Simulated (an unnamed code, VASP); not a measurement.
# Two plane-wave programs on K

```
K
1.0
    -2.90192    2.62555    2.62555
     2.62555   -2.90192    2.62555
     2.62555    2.62555   -2.90192
K
1
Cartesian
  0.0000 0.0000 0.0000
```

Alike in both runs: task single point; functional PBEsol; k mesh 14 × 14 × 14; occupations gaussian, width 0.15 eV; no spin polarisation.

|  | VASP | unnamed code |
| --- | --- | --- |
| version | VASP 6.6.1 | unnamed code |
| potentials or method | VASP PAW PBE potentials, release 64 (K_sv) | scalar-relativistic, plane waves, PAW |
| plane-wave cutoff (eV) | 520 | 420 |
| valence electrons in the cell | 9 | 9 |

|  | VASP | unnamed code | unnamed code less VASP |
| --- | --- | --- | --- |
| gap on the k mesh at the Fermi level (eV) | none | none | - |
| pressure (GPa) | 0.0 | 0.0 | +0.01 |
| traceless stress, the component that is largest in VASP (GPa) | 0.39 | 0.39 | 0.000 |

VASP's potentials were made for PBE, not for PBEsol. A gap of «none» marks a metal or a gap that the smearing closes. With one functional, cell and mesh, what is left measures potentials, basis and numerics.

Run times:

|  | VASP | unnamed code |
| --- | --- | --- |
| wall time | not given | 7.5 s |
| run on | 1 core | 1 thread |
| processor | Intel Xeon Platinum 8375C (Ice Lake) | Arm Neoverse V2 |
| launch command | `mpirun -np 1 vasp_std > vasp.out` | `dft run input.yaml --threads 1 --pin off --max-ram 2560MiB --backend cpu --events-out ev --progress --plain --runs-dir out` |

Each time is that of a single run on a host shared with other jobs, which can slow it. A time includes anything else that the run computed. The unnamed code was a development build.
